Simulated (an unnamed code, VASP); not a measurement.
# InSe2 in VASP and in the unnamed code

```
CELL_PARAMETERS angstrom
3.92708 -0.05184 0.04150
-0.05184 3.86016 0.01386
0.10256 0.03425 9.69354
ATOMIC_POSITIONS crystal
In 0.02074 0.50400 0.70641
In 0.50419 0.02990 0.28292
Se 0.99386 0.52093 0.37688
Se 0.48230 0.05481 0.62935
Se 0.97849 0.96352 0.00431
Se 0.49894 0.46468 0.98522
```

Change from the starting cell: kmesh displaced: [2, 2, 1] Gamma-centred.

Alike in both runs: task single point; functional PBE; k mesh 2 × 2 × 1; occupations gaussian, width 0.1 eV; no spin polarisation.

|  | VASP | unnamed code |
| --- | --- | --- |
| version | VASP 6.6.1 | unnamed code |
| potentials or method | VASP PAW PBE potentials, release 64 (In_d, Se), cutoff 520 eV | scalar-relativistic, plane waves, PAW |
| valence electrons in the cell | 50 | 90 |

```tsv
	VASP	unnamed code	unnamed code less VASP
gap on the k mesh at the Fermi level (eV)	none	none	-
pressure (GPa)	2.2	2.1	-0.03
traceless stress, the component that is largest in VASP (GPa)	-4.58	-4.57	+0.013
rms of the force components (eV/Å)	0.291	0.290	-0.0016
```

Atom by atom the forces differ by 0.002 eV/Å (rms over components). A gap of «none» marks a metal or a gap that the smearing closes. The functional is the same, so the differences come from potentials, cutoffs and numerics. VASP's potentials hold 50 valence electrons a cell and the unnamed code's 90, so a difference there can come from the potentials and not from the codes.

The k mesh is coarse, so the values compare programs but aren't converged.

Cost of the runs:

- unnamed code: 2.8 s of wall time on 1 thread of an Arm Neoverse V1, started by `dft run input.yaml --threads 1 --pin off --max-ram 2560MiB --backend cpu --events-out ev --progress --plain --runs-dir out`.

Each time is that of a single run on a host shared with other jobs, which can slow it. A run may also have computed things that aren't shown. The unnamed code was a development build. These times show the scale of the cost.
